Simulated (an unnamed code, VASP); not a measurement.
Given: the input of a run of VASP 6.6.1 on KFeAs2.

File INCAR:

```
SYSTEM = KFeAs2
  PREC = Accurate
  ENCUT = 520
  EDIFF = 1E-7
  ISMEAR = -1
  SIGMA = 0.05
  LREAL = .FALSE.
  LASPH = .TRUE.
  NELM = 150
  ALGO = Normal
  ISIF = 2
  LWAVE = .FALSE.
  LCHARG = .FALSE.
  ISPIN = 2
  MAGMOM = 0 0 3.8 0
  LORBIT = 11
  NUPDOWN = 3.8
  LMAXMIX = 4
  GGA = PE
  NBANDS = 26
```

Contents of KPOINTS:

```
regular mesh
0
G
  8 8 8
  0 0 0
```

File POSCAR:

```
KFeAs2
1.0
   -1.9803680000      1.9803680000      6.3830190000
    1.9803680000     -1.9803680000      6.3830190000
    1.9803680000      1.9803680000     -6.3830190000
As Fe K
2 1 1
Direct
    0.3307380000      0.3307380000      0.0000000000
    0.6692620000      0.6692620000      0.0000000000
    0.2500000000      0.7500000000      0.5000000000
    0.0000000000      0.0000000000      0.0000000000
```

Potentials or basis: VASP PAW PBE potentials, release 64 (As, Fe, K_sv).

Launch:

```bash
$ cat potpaw_PBE.64/As/POTCAR potpaw_PBE.64/Fe/POTCAR potpaw_PBE.64/K_sv/POTCAR > POTCAR
$ mpirun -np 1 vasp_std > vasp.out
```

Question: Set up the same calculation for the unnamed code. Potentials there: unnamed-code PAW.

Answer: As run (the cutoff follows the program's own potentials):

input.yaml

```yaml
crystal:
  lattice:
    - [-1.980368, 1.980368, 6.383019]
    - [1.980368, -1.980368, 6.383019]
    - [1.980368, 1.980368, -6.383019]
  atoms:
    - { symbol: As, position: [0.330738, 0.330738, 0.0] }
    - { symbol: As, position: [0.669262, 0.669262, 0.0] }
    - { symbol: Fe, position: [0.25, 0.75, 0.5], spin: 3.8 }
    - { symbol: K, position: [0.0, 0.0, 0.0] }
hamiltonian:
  xc: pbe
  pseudopotentials: { kind: paw }
magnetization:
  spin_polarized: true
  initial_magnetization: 3.8
  spin_locking: { lock_magnetization: hard }
kpoints:
  mp_grid: { grid: [8, 8, 8] }
scf:
  occupations: { method: fermi_dirac, width: 0.05 }
  lower_state_search: "off"
output:
  forces: true
  stress: true
  eigenvalues: true
```

Potentials or basis: unnamed-code PAW.

Run with:

```console
$ dft run input.yaml --threads 2 --pin off --max-ram 5632MiB --backend cpu --events-out ev --progress --plain --runs-dir out
```

Both were run:

|  | VASP | unnamed code | unnamed code less VASP |
| --- | --- | --- | --- |
| pressure (GPa) | 4.9 | 4.9 | -0.03 |
| traceless stress, the component that is largest in VASP (GPa) | -3.58 | -3.57 | +0.013 |
| rms of the force components (eV/Å) | 0.212 | 0.216 | +0.0035 |
| net moment per atom (μB) | 0.95 | 0.95 | 0.000 |
| size of the moment on the site where the two differ most (μB) | 2.55 | 2.40 | -0.149 |

Site moments also hang on the region over which each program counts them. Atom by atom the forces differ by 0.003 eV/Å (rms over components). The functional is the same, so the differences come from potentials, cutoffs and numerics. VASP's potentials hold 27 valence electrons a cell and the unnamed code's 55, so a difference there can come from the potentials and not from the codes.

Time and hardware:

|  | VASP | unnamed code |
| --- | --- | --- |
| wall time | not given | 27 s |
| run on | 1 core | 2 threads |
| processor | AMD EPYC 9R45 (Zen 5) | Arm Neoverse V2 |
| launch command | `mpirun -np 1 vasp_std > vasp.out` | `dft run input.yaml --threads 2 --pin off --max-ram 5632MiB --backend cpu --events-out ev --progress --plain --runs-dir out` |

Each time is that of a single run on a host shared with other jobs, which can slow it. A run may also have computed things that aren't shown. The unnamed code was a development build. These times show the scale of the cost.
